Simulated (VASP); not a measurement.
A run of VASP 6.6.1 is set up as follows.

File INCAR:

```
ALGO = Normal
EDIFF = 1E-6
ENCUT = 520
ISIF = 2
ISMEAR = -1
ISPIN = 2
LASPH = T
LCHARG = F
LMAXMIX = 4
LORBIT = 11
LREAL = Auto
LUSENCCL = F
LWAVE = F
MAGMOM = 3.5 3.5 3.5 3.5 1.5 1.5 1.5 1.5 0 0 0 0 0 0 0 0 0 0 0 0 0 0 0 0 0 0 0
NBANDS = 140
NELM = 150
PREC = Accurate
SIGMA = 0.05
```

The input KPOINTS:

```
k-points
0
Gamma
  2 2 2
```

Contents of POSCAR:

```
Mn4Cr4F19
1.0
   -8.7577200000      0.0000000000      0.0000000000
    0.0000000000     -6.4168200000      0.0000000000
   -3.2364100000      0.0000000000      6.7974830000
Mn Cr F
4 4 19
Direct
    0.0295603122      0.4592305846      0.2641566003
   -0.0211954853      0.5670877475      0.7723447047
    0.5044482005      0.9397489722      0.2874740547
    0.4728972598      0.0309343257      0.7571037691
    0.4903502130      0.4931414626      0.0046193569
    0.5115229077      0.4585916388      0.5246942140
   -0.0268605611      0.0358121312      0.0114748356
    0.0168672266     -0.0113295994      0.4880041627
    0.0566881507     -0.0514896787      0.2091950800
   -0.0261054259      1.0369622336      0.7627970530
    0.9904567420      0.3439398331      1.0468875023
   -0.0037626738      0.2871671638      0.4891075123
   -0.0881933970      0.7631194268      0.0161824605
    1.0455742309      0.6780617190      0.4866360092
    0.7452506511      0.4929077019      0.8734997940
    0.2756785195      0.4933128871      0.6478427383
    0.2764543165      0.4216730405      0.0684370965
    0.7490412775      0.4460776522      0.3492469198
    0.5003439790      0.6095698492      0.2761169097
    0.5158534034      0.8454187588      0.9582223302
    0.5046904711      0.7666414205      0.5669745699
    0.5154583621      0.3640120808     -0.2504750655
    0.5092423759      0.1705361846      0.4349256923
    0.2264259443     -0.0085400557      0.8684390972
    0.7711428126     -0.0509909893      0.5880117685
    0.7351287658      1.0369934017      0.1555575792
    0.2641521236      1.0080850016      0.3891440405
```

Potentials or basis: VASP PAW LDA potentials, release 64 (Mn_pv, Cr_pv, F).

The run is started by

```sh
$ cat potpaw_LDA.64/Mn_pv/POTCAR potpaw_LDA.64/Cr_pv/POTCAR potpaw_LDA.64/F/POTCAR > POTCAR
$ mpirun -np 1 vasp_std > vasp.out
```

Question: What does it give for the band gap on the k mesh?

Answer: 0.16 eV.

Question: What does it give for the net moment?

Answer: 33.00 μB per cell.

Question: What does it give for the pressure?

Answer: -6.5 GPa.

Question: Predict the site moments.

Answer: Mn +4.48, +4.51, +4.35, +4.49; Cr +3.57, +2.91, +2.90, +2.95; F +0.01, +0.04, +0.06, +0.07, +0.05, +0.08, +0.09 (each value once) μB.

Forces on the atoms (eV/Å):
```
Mn   0.927 -0.675  0.245
Mn  -0.809  0.144  0.190
Mn   0.374  1.905 -0.680
Mn  -0.642  1.781 -0.243
Cr  -3.159 -1.433 -0.612
Cr   1.241 -2.439 -3.364
Cr  -1.410  0.096  0.537
Cr   1.086  0.367 -0.209
F    0.532 -0.641  1.277
F    0.217 -0.144 -0.685
F    0.132  0.891 -1.141
F   -0.211  0.607  0.115
F   -0.705  1.629 -1.023
F    0.197 -0.435  0.255
F    0.605  0.064  0.316
F    0.648  0.273  0.342
F    1.647  0.076  1.301
F   -0.175 -0.282  1.133
F    0.559  0.699 -0.631
F    0.403 -0.236  0.302
F   -0.217 -0.034  0.197
F   -0.879  0.939  1.246
F   -0.332 -1.721  2.043
F    0.413 -0.522 -0.245
F   -0.971 -0.589 -0.353
F   -0.306 -0.522 -0.483
F    0.834  0.202  0.173
```

Caveat: the k points lie up to 0.49 Å⁻¹ apart; the run started ferromagnetic, and an antiferromagnetic order may lie lower in energy.

Run time: the LDA single point behind this (27 atoms in its input) took 2.2 min of wall time on one NVIDIA H100 GPU, with one MPI rank of Intel Xeon 8481C. The host was shared, so the time is rough.
